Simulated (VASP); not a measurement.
Al, 2 atoms in the cell. Symmetry: P6_3/mmc, No. 194, hexagonal system. Conventional cell: a = 3.863 Å, b = 3.863 Å, c = 6.341 Å, α = 90.00°, β = 90.00°, γ = 120.00°. Within 5.1 Å of Al (site symmetry -6m2) lie 12 Al at 3.86 to 3.88 Å. 

- Program: VASP 6.6.1
- Task: single point
- Functional: PBEsol
- Potentials or basis: VASP PAW PBE potentials, release 64 (Al)
- Cutoff: 500 eV
- k mesh: 6 × 6 × 4
- Occupations: methfessel-paxton, width 0.1 eV
- Spin: no spin polarisation
- Dipole correction: no
- Further INCAR settings: ALGO = Normal; EDIFF = 1e-06; NBANDS = 10

Potentials or basis: VASP PAW PBE potentials, release 64 (Al).

Launch:

```console
$ cat potpaw_PBE.64/Al/POTCAR > POTCAR
$ mpirun -np 1 vasp_std > vasp.out
```

Hardware: 1 thread of AMD EPYC 7R13, with other jobs on the host.

Problem. How long does it take, and how much memory?

Solution. Wall time 20 s on 1 thread of AMD EPYC 7R13 (shared host), peak memory 0.15 GiB. Counts: scf iterations 11, k points 21.
